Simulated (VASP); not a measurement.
# Ni (Fm-3m) in VASP: notebook

Ni is run at these levels: r2SCAN; tasks: single point.

Program: VASP 6.6.1. These are calculated values, not measurements. Logs are shortened: lines on timing, memory, paths and dates and some standing lists are left out, and cuts for length are marked.

**1. The cell of the first run**

The structure is cubic, space group Fm-3m (No. 225). The conventional cell has a = 3.466 Å, b = 3.466 Å, c = 3.466 Å, α = 90.00°, β = 90.00°, γ = 90.00°. Ni (site symmetry m-3m) has 12 Ni at 2.45 Å within 3.2 Å.

**2. Single point, r2SCAN**

Contents of POSCAR:

```
Ni
1.0
    0.0000000000      1.7330608651      1.7330608651
    1.7330608651      0.0000000000      1.7330608651
    1.7330608651      1.7330608651      0.0000000000
Ni
1
Direct
    0.0000000000      0.0000000000      0.0000000000
```

Contents of INCAR.step1:

```
SYSTEM = Ni
ALGO = Normal ; EDIFF = 1E-4
ENCUT = 520 ; GGA = PE
ISMEAR = -1 ; LASPH = .TRUE.
LCHARG = .FALSE. ; LREAL = .FALSE.
LWAVE = .TRUE. ; NBANDS = 11
NELM = 100 ; PREC = Accurate
SIGMA = 0.03
```

Contents of INCAR.step2:

```
SYSTEM = Ni
ALGO = Normal ; EDIFF = 1E-7
ENCUT = 520 ; ISIF = 2
ISMEAR = -1 ; ISTART = 1
LASPH = .TRUE. ; LCHARG = .TRUE.
LELF = .TRUE. ; LMIXTAU = .TRUE.
LREAL = .FALSE. ; LVHAR = .TRUE.
LWAVE = .FALSE. ; METAGGA = R2SCAN
NBANDS = 11 ; NELM = 100
PREC = Accurate ; SIGMA = 0.03
```

Contents of KPOINTS:

```
k-points
0
G
  15 15 15
  0 0 0
```

Potentials or basis: VASP PAW PBE potentials, release 64 (Ni).

Command:

```console
> cat potpaw_PBE.64/Ni/POTCAR > POTCAR
> cp INCAR.step1 INCAR
> mpirun -np 1 vasp_std > vasp.out
> cp INCAR.step2 INCAR
> mpirun -np 1 vasp_std > vasp.out
```

OUTCAR:

```text
SYSTEM = Ni
   EDIFF = 1E-7
   ENCUT = 520
   ISIF = 2
   ISMEAR = -1
   ISTART = 1
   LASPH = .TRUE.
   LREAL = .FALSE.
   METAGGA = R2SCAN
   NELM = 100
   PREC = Accurate

 ion  position               nearest neighbor table
   1  0.000  0.000  0.000-

  LATTYP: Found a face centered cubic cell.
 ALAT       =     3.4661217302

  Lattice vectors:

 A1 = (   0.0000000000,   1.7330608651,   1.7330608651)
 A2 = (   1.7330608651,   0.0000000000,   1.7330608651)
 A3 = (   1.7330608651,   1.7330608651,   0.0000000000)

Analysis of symmetry for initial positions (statically):
=====================================================================
 Subroutine PRICEL returns:
 Original cell was already a primitive cell.

 Routine SETGRP: Setting up the symmetry group for a
 face centered cubic supercell.

 Subroutine GETGRP returns: Found 48 space group operations
 (whereof 48 operations were pure point group operations)
 out of a pool of 48 trial point group operations.

The static configuration has the point symmetry O_h .

Analysis of symmetry for dynamics (positions and initial velocities):
=====================================================================
 Subroutine PRICEL returns:
 Original cell was already a primitive cell.

 Routine SETGRP: Setting up the symmetry group for a
 face centered cubic supercell.

 Subroutine GETGRP returns: Found 48 space group operations
 (whereof 48 operations were pure point group operations)
 out of a pool of 48 trial point group operations.

The dynamic configuration has the point symmetry O_h .

 Subroutine INISYM returns: Found 48 space group operations
 (whereof 48 operations are pure point group operations),
 and found     1 'primitive' translations

----------------------------------------------------------------------------------------

                                     Primitive cell

  volume of cell :      10.4105

  direct lattice vectors                    reciprocal lattice vectors
     0.000000000  1.733060865  1.733060865    -0.288506890  0.288506890  0.288506890
     1.733060865  0.000000000  1.733060865     0.288506890 -0.288506890  0.288506890
     1.733060865  1.733060865  0.000000000     0.288506890  0.288506890 -0.288506890

  length of vectors
     2.450918180  2.450918180  2.450918180     0.499708591  0.499708591  0.499708591

  position of ions in fractional coordinates (direct lattice)
     0.000000000  0.000000000  0.000000000

  ion indices of the primitive-cell ions
   primitive index   ion index
                 1           1

----------------------------------------------------------------------------------------

 KPOINTS: k-points

Automatic generation of k-mesh.
 Grid dimensions read from file:
 generate k-points for:   15   15   15

 Generating k-lattice:

  Cartesian coordinates                     Fractional coordinates (reciprocal lattice)
    -0.019233793  0.019233793  0.019233793     0.066666667  0.000000000  0.000000000
     0.019233793 -0.019233793  0.019233793     0.000000000  0.066666667  0.000000000
     0.019233793  0.019233793 -0.019233793     0.000000000  0.000000000  0.066666667

  Length of vectors
     0.033313906  0.033313906  0.033313906

  Shift w.r.t. Gamma in fractional coordinates (k-lattice)
     0.000000000  0.000000000  0.000000000

 Subroutine IBZKPT returns following result:
 ===========================================

 Found    120 irreducible k-points:

 Following reciprocal coordinates:
            Coordinates               Weight
  0.000000  0.000000  0.000000      1.000000
  0.066667  0.000000  0.000000      8.000000
  0.133333  0.000000  0.000000      8.000000
  0.200000  0.000000  0.000000      8.000000
  0.266667  0.000000  0.000000      8.000000
  0.333333  0.000000  0.000000      8.000000
[... 16 lines left out ...]
  0.133333  0.133333  0.000000      6.000000
  0.200000  0.133333  0.000000     24.000000
 [... further k-points ...]
   k-points           NKPTS =    120   k-points in BZ     NKDIM =    120   number of bands    NBANDS=     11
   number of dos      NEDOS =    301   number of ions     NIONS =      1
   total plane-waves  NPLWV =   5832
   dimension x,y,z NGX =    18 NGY =   18 NGZ =   18
   dimension x,y,z NGXF=    36 NGYF=   36 NGZF=   36
   ions per type =               1
   NGX,Y,Z   is equivalent  to a cutoff of  12.21, 12.21, 12.21 a.u.
   NGXF,Y,Z  is equivalent  to a cutoff of  24.42, 24.42, 24.42 a.u.
 SYSTEM =  Ni
   PREC   = accura    normal or accurate (medium, high low for compatibility)
   ISTART =      1    job   : 0-new  1-cont  2-samecut
   ICHARG =      0    charge: 1-file 2-atom 10-const
   ISPIN  =      1    spin polarized calculation?
   LNONCOLLINEAR =      F non collinear calculations
   LSORBIT =      F    spin-orbit coupling
   LASPH  =      T    aspherical Exc in radial PAW
   ENCUT  =  520.0 eV  38.22 Ry    6.18 a.u.   4.56  4.56  4.56*2*pi/ulx,y,z
   NELM   =    100;   NELMIN=  2; NELMDL=  0     # of ELM steps
   EDIFF  = 0.1E-06   stopping-criterion for ELM
   LREAL  =      F    real-space projection
   EDIFFG = 0.1E-05   stopping-criterion for IOM
   NSW    =      0    number of steps for IOM
   IBRION =     -1    ionic relax: 0-MD 1-quasi-New 2-CG
   NFREE  =      0    steps in history (QN), initial steepest desc. (CG)
   ISIF   =      2    stress and relaxation
   ISYM   =      2    0-nonsym 1-usesym 2-fastsym
   POTIM  = 0.5000    time-step for ionic-motion
   TEBEG  =    0.0;   TEEND  =   0.0 temperature during run
   PSTRESS=    0.0 pullay stress
   NELECT =      10.0000    total number of electrons
   NUPDOWN=      -1.0000    fix difference up-down
   EMIN   =  10.00;   EMAX   =-10.00  energy-range for DOS
   EFERMI =   0.00;   METHOD = LEGACY
   ISMEAR =    -1;   SIGMA  =   0.03  broadening in eV -4-tet -1-fermi 0-gaus
   EFERMI_NEDOS =   21; number of points for ismear=-14 and -15
   IALGO  =     38    algorithm
   IMIX   =      4    mixing-type and parameters
     AMIX     =   0.40;   BMIX     =  1.00
     AMIX_MAG =   1.60;   BMIX_MAG =  1.00
  volume/ion in A,a.u.               =      10.41        70.25
  Fermi-wavevector in a.u.,A,eV,Ry     =   1.615292  3.052459 35.499885  2.609168
  Thomas-Fermi vector in A             =   2.710063
   LORBIT       =      0    0 simple, 1 ext, 2 COOP (PROOUT), +10 PAW based schemes
   METAGGA = R2SCAN    functional components
   LHFCALC =     F    Hartree Fock is set to
   AEXX    =    0.0000 exact exchange contribution
   IVDW    =     0    specifies the selected vdW correction
   LEPSILON=     F    determine dielectric tensor
   LRPA    =     F    only Hartree local field effects (RPA)
 non-spin polarized calculation
  energy-cutoff  :      520.00
  volume of cell :       10.41
 maximum number of plane-waves:       295
   NGX =  9   NGY =  9   NGZ =  9

 number of electron       9.9999995 magnetization

 Free energy of the ion-electron system (eV)
  ---------------------------------------------------
  ext. energy  EPLUGINS =         0.00000000
  ---------------------------------------------------
  free energy    TOTEN  =       -11.83417394 eV

  energy without entropy =      -11.82478610  energy(sigma->0) =      -11.82948002

 E-fermi :   9.5966     XC(G=0): -14.6564

 val. band max:        9.5801953974   @ k =  -0.4667   0.2000   0.0000
 cond. band min:       9.5966916609   @ k =   0.4667   0.1333   0.0000
 fundamental gap:      0.0164962634
 Fermi energy:         9.5966165840

 k-point     1 :       0.0000    0.0000    0.0000
  band No.  band energies     occupation
      1       0.1304      2.00000
      2       7.6126      2.00000
      3       7.6126      2.00000
      4       7.6126      2.00000
      5       8.7233      2.00000
      6       8.7233      2.00000
      7      34.7570      0.00000
      8      39.4308      0.00000
      9      39.4308      0.00000
     10      39.4310      0.00000
     11      42.3358      0.00000

 k-point     2 :       0.0667    0.0000    0.0000
  band No.  band energies     occupation
      1       0.3171      2.00000
      2       7.5591      2.00000
      3       7.6554      2.00000
      4       7.6554      2.00000
      5       8.7050      2.00000
      6       8.7050      2.00000
      7      34.1914      0.00000
      8      37.2928      0.00000
      9      38.9883      0.00000
     10      38.9884      0.00000
     11      42.9770      0.00000

 k-point     3 :       0.1333    0.0000    0.0000
  band No.  band energies     occupation
      1       0.8654      2.00000
      2       7.4196      2.00000
      3       7.7560      2.00000
      4       7.7561      2.00000
      5       8.6774      2.00000
      6       8.6774      2.00000
      7      31.5639      0.00000
      8      35.9927      0.00000
      9      38.2239      0.00000
     10      38.2240      0.00000
     11      43.5988      0.00000

 k-point     4 :       0.2000    0.0000    0.0000
  band No.  band energies     occupation
      1       1.7328      2.00000
      2       7.2571      2.00000
      3       7.8261      2.00000
      4       7.8261      2.00000
      5       8.7249      2.00000
      6       8.7249      2.00000
      7      28.0135      0.00000
      8      35.4395      0.00000
      9      37.5512      0.00000
     10      37.5513      0.00000
     11      43.7387      0.00000
[... 239 lines left out ...]
 k-point    22 :      -0.0667    0.0667    0.0000
  band No.  band energies     occupation
      1       0.6244      2.00000
      2       7.4635      2.00000
      3       7.7183      2.00000
      4       7.7349      2.00000
      5       8.6170      2.00000
      6       8.7461      2.00000
      7      33.2682      0.00000
      8      35.2394      0.00000
      9      37.9572      0.00000
     10      40.0977      0.00000
     11      42.5029      0.00000

 k-point    23 :       0.1333    0.1333    0.0000
  band No.  band energies     occupation
      1       1.1056      2.00000
      2       7.2483      2.00000
      3       7.8958      2.00000
      4       7.8958      2.00000
      5       8.4085      2.00000
      6       8.8491      2.00000
      7      33.3403      0.00000
      8      34.9705      0.00000
      9      34.9705      0.00000
     10      36.0029      0.00000
     11      43.6493      0.00000

 k-point    24 :       0.2000    0.1333    0.0000
  band No.  band energies     occupation
      1       1.7411      2.00000
      2       7.0679      2.00000
      3       7.9759      2.00000
      4       8.0298      2.00000
      5       8.3632      2.00000
      6       8.9221      2.00000
      7      30.8652      0.00000
      8      33.7917      0.00000
      9      33.8989      0.00000
     10      36.4333      0.00000
     11      41.8503      0.00000

 [... further k-points ...]

------------------------ aborting loop because EDIFF is reached ----------------------------------------

  FORCE on cell =-STRESS in cart. coord.  units (eV):
  Direction    XX          YY          ZZ          XY          YZ          ZX
  --------------------------------------------------------------------------------------
  -------------------------------------------------------------------------------------
  Total       -0.0022014     -0.0022014     -0.0022014      0.0000000      0.0000000     -0.0000000
  in kB       -0.3387980     -0.3387980     -0.3387980      0.0000000      0.0000000     -0.0000000
  external PRESSURE =      -0.3387980 kB  Pullay stress =       0.0000000 kB

 VOLUME and BASIS-vectors are now :
 -----------------------------------------------------------------------------
  energy-cutoff  :      520.00
  volume of cell :       10.41
      direct lattice vectors                 reciprocal lattice vectors
     0.000000000  1.733060865  1.733060865    -0.288506890  0.288506890  0.288506890
     1.733060865  0.000000000  1.733060865     0.288506890 -0.288506890  0.288506890
     1.733060865  1.733060865  0.000000000     0.288506890  0.288506890 -0.288506890

 POSITION                                       TOTAL-FORCE (eV/Angst)
 -----------------------------------------------------------------------------------
      0.00000      0.00000      0.00000         0.000000      0.000000      0.000000
 -----------------------------------------------------------------------------------
    total drift:                               -0.000000     -0.000000      0.000000

  FREE ENERGIE OF THE ION-ELECTRON SYSTEM (eV)
  ---------------------------------------------------
  free  energy   TOTEN  =       -11.8341739407 eV

  energy  without entropy=      -11.8247860970  energy(sigma->0) =      -11.82948002
```

Run time: 25 s. Hardware: 1 thread of Intel Xeon 6975P-C (Granite Rapids), shared host; peak memory 0.12 GiB.

What came out:

- Free energy: -11.8342 eV
- Pressure: 0.0 GPa
- Band gap on the k mesh: zero (band 5 reaches 9.79 eV, above the bottom of band 6 at 8.68 eV)

Caveat: the PAW data sets were made with another functional, which shifts forces and pressure a little; the run has no spin polarisation.

**3. Single point, r2SCAN**

POSCAR is that of step 2.

Contents of INCAR.step1:

```
  PREC = Accurate
  ENCUT = 520
  ISMEAR = -1
  SIGMA = 0.2
  LREAL = False
  LASPH = True
  NELM = 80
  NBANDS = 11
  GGA = PE
  ALGO = Normal
  EDIFF = 1E-4
  LWAVE = True
  LCHARG = False
```

Contents of INCAR.step2:

```
  PREC = Accurate
  ENCUT = 520
  EDIFF = 1E-7
  ISMEAR = -1
  SIGMA = 0.2
  LREAL = False
  LASPH = True
  NELM = 80
  ALGO = Normal
  ISIF = 2
  LWAVE = False
  LCHARG = False
  METAGGA = R2SCAN
  LMIXTAU = True
  NBANDS = 11
  ISTART = 1
```

Contents of KPOINTS:

```
Automatic mesh
0
Gamma
  15 15 15
```

Potentials or basis: VASP PAW PBE potentials, release 64 (Ni).

Command:

```console
> cat potpaw_PBE.64/Ni/POTCAR > POTCAR
> cp INCAR.step1 INCAR
> mpirun -np 1 vasp_std > vasp.out
> cp INCAR.step2 INCAR
> mpirun -np 1 vasp_std > vasp.out
```

OUTCAR:

```text
PREC = Accurate
   ENCUT = 520
   EDIFF = 1E-7
   ISMEAR = -1
   LREAL = False
   LASPH = True
   NELM = 80
   ISIF = 2
   METAGGA = R2SCAN
   ISTART = 1

 ion  position               nearest neighbor table
   1  0.000  0.000  0.000-

  LATTYP: Found a face centered cubic cell.
 ALAT       =     3.4661217302

  Lattice vectors:

 A1 = (   0.0000000000,   1.7330608651,   1.7330608651)
 A2 = (   1.7330608651,   0.0000000000,   1.7330608651)
 A3 = (   1.7330608651,   1.7330608651,   0.0000000000)

Analysis of symmetry for initial positions (statically):
=====================================================================
 Subroutine PRICEL returns:
 Original cell was already a primitive cell.

 Routine SETGRP: Setting up the symmetry group for a
 face centered cubic supercell.

 Subroutine GETGRP returns: Found 48 space group operations
 (whereof 48 operations were pure point group operations)
 out of a pool of 48 trial point group operations.

The static configuration has the point symmetry O_h .

Analysis of symmetry for dynamics (positions and initial velocities):
[... 156 lines left out ...]
 E-fermi :   9.6940     XC(G=0): -14.6612

 val. band max:        9.6799135834   @ k =  -0.4667   0.4000   0.0667
 cond. band min:       9.6960515587   @ k =   0.4667   0.4000   0.0000
 fundamental gap:      0.0161379753
 Fermi energy:         9.6939572628

 k-point     1 :       0.0000    0.0000    0.0000
  band No.  band energies     occupation
      1       0.1281      2.00000
      2       7.6023      1.99994
      3       7.6023      1.99994
      4       7.6023      1.99994
      5       8.7313      1.98388
      6       8.7313      1.98388
      7      34.7594      0.00000
      8      39.4343      0.00000
      9      39.4343      0.00000
     10      39.4345      0.00000
     11      42.3385      0.00000
[... 309 lines left out ...]
 k-point    24 :       0.2000    0.1333    0.0000
  band No.  band energies     occupation
      1       1.7389      2.00000
      2       7.0582      2.00000
      3       7.9694      1.99964
      4       8.0201      1.99954
      5       8.3670      1.99738
      6       8.9293      1.95723
      7      30.8661      0.00000
      8      33.7940      0.00000
      9      33.8979      0.00000
     10      36.4325      0.00000
     11      41.8539      0.00000

 [... further k-points ...]
[... 5 lines left out ...]
  --------------------------------------------------------------------------------------
  -------------------------------------------------------------------------------------
  Total        0.1203958      0.1203958      0.1203958      0.0000000      0.0000000      0.0000000
  in kB       18.5289306     18.5289306     18.5289306      0.0000000      0.0000000      0.0000000
  external PRESSURE =      18.5289306 kB  Pullay stress =       0.0000000 kB

 VOLUME and BASIS-vectors are now :
 -----------------------------------------------------------------------------
  energy-cutoff  :      520.00
  volume of cell :       10.41
      direct lattice vectors                 reciprocal lattice vectors
     0.000000000  1.733060865  1.733060865    -0.288506890  0.288506890  0.288506890
     1.733060865  0.000000000  1.733060865     0.288506890 -0.288506890  0.288506890
     1.733060865  1.733060865  0.000000000     0.288506890  0.288506890 -0.288506890

 POSITION                                       TOTAL-FORCE (eV/Angst)
 -----------------------------------------------------------------------------------
      0.00000      0.00000      0.00000         0.000000      0.000000      0.000000
 -----------------------------------------------------------------------------------
    total drift:                                0.000000     -0.000000      0.000000

  FREE ENERGIE OF THE ION-ELECTRON SYSTEM (eV)
  ---------------------------------------------------
  free  energy   TOTEN  =       -11.9751536268 eV

  energy  without entropy=      -11.7369256924  energy(sigma->0) =      -11.85603966
```

OUTCAR.step1:

```text
PREC = Accurate
   ENCUT = 520
   ISMEAR = -1
   LREAL = False
   LASPH = True
   NELM = 80
[... 552 lines left out ...]
 POSITION                                       TOTAL-FORCE (eV/Angst)
 -----------------------------------------------------------------------------------
      0.00000      0.00000      0.00000        -0.000000     -0.000000      0.000000
 -----------------------------------------------------------------------------------
    total drift:                                0.000000      0.000000      0.000000

  FREE ENERGIE OF THE ION-ELECTRON SYSTEM (eV)
  ---------------------------------------------------
  free  energy   TOTEN  =        -5.5578366047 eV

  energy  without entropy=       -5.3131325952  energy(sigma->0) =       -5.43548460
```

Run time: 26 s. Hardware: 1 thread of Intel Xeon 6975P-C (Granite Rapids), shared host; peak memory 0.13 GiB.

What came out:

```yaml
Free_energy: -11.9752 eV
Pressure: 1.9 GPa
Band_gap_on_the_k_mesh: zero (band 5 reaches 9.78 eV, above the bottom of band 6 at 8.68 eV)
```

Caveat: the PAW data sets were made with another functional, which shifts forces and pressure a little; the run has no spin polarisation.

(Continued in part 2 of 2.)
